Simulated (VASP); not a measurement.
Input of a VASP 6.6.1 run:

The input POSCAR:

```
CaCO4
1.0
    0.0000000000      4.9768220000      0.0000000000
    4.9768220000      0.0000000000      0.0000000000
    2.4884110000      2.4884110000     -5.3982420000
Ca C O
2 2 8
Direct
    0.8750000000      0.6250000000      0.7500000000
    0.1250000000      0.3750000000      0.2500000000
    0.3750000000      0.1250000000      0.7500000000
    0.6250000000      0.8750000000      0.2500000000
    0.2197000000      0.3647000000      0.5682000000
    0.8647000000      0.2121000000      0.0682000000
    0.7121000000      0.0671000000      0.5682000000
    0.5671000000      0.7197000000      0.0682000000
    0.7803000000      0.6353000000      0.4318000000
    0.1353000000      0.7879000000      0.9318000000
    0.2879000000      0.9329000000      0.4318000000
    0.4329000000      0.2803000000      0.9318000000
```

INCAR.step1

```
SYSTEM = CaCO4
ALGO = Normal
EDIFF = 1E-4
ENCUT = 520
GGA = PE
ISMEAR = 1
LASPH = .True.
LCHARG = .False.
LREAL = .False.
LWAVE = .True.
NBANDS = 50
NELM = 100
PREC = Accurate
SIGMA = 0.1329
```

The input INCAR.step2:

```
SYSTEM = CaCO4
ALGO = Normal
EDIFF = 1E-6
ENCUT = 520
ISIF = 2
ISMEAR = 1
ISTART = 1
LASPH = .True.
LCHARG = .False.
LMIXTAU = .True.
LREAL = .False.
LWAVE = .False.
METAGGA = R2SCAN
NBANDS = 50
NELM = 100
PREC = Accurate
SIGMA = 0.1329
```

KPOINTS

```
k-points
0
Gamma
  6 6 6
  0 0 0
```

Potentials or basis: VASP PAW PBE potentials, release 64 (Ca_sv, C, O).

The run is started by

```bash
$ cat potpaw_PBE.64/Ca_sv/POTCAR potpaw_PBE.64/C/POTCAR potpaw_PBE.64/O/POTCAR > POTCAR
$ cp INCAR.step1 INCAR
$ mpirun -np 1 vasp_std > vasp.out
$ cp INCAR.step2 INCAR
$ mpirun -np 1 vasp_std > vasp.out
```

Q: Predict the pressure.

A: -22.7 GPa.

Q: Predict the largest force.

A: 6.067 eV/Å.

Forces in eV/Å, atoms in the order of the input:
```
Ca   0.000  0.000  0.000
Ca   0.000  0.000  0.000
C    0.000  0.000  0.000
C    0.000  0.000  0.000
O   -2.344  4.258 -3.632
O   -4.258 -2.344 -3.632
O    2.344 -4.258 -3.632
O    4.258  2.344 -3.632
O    2.344 -4.258  3.632
O    4.258  2.344  3.632
O   -2.344  4.258  3.632
O   -4.258 -2.344  3.632
```

Caveat: the stress differs along the axes, from -26 to -16 GPa; the PAW data sets were made with another functional, which shifts forces and pressure a little.

Run time: the r2SCAN single point behind this (12 atoms in its input) took 7.6 min of wall time on one MPI rank of Intel Xeon Platinum 8559C (Emerald Rapids). The host was shared with other jobs, which can slow a run.
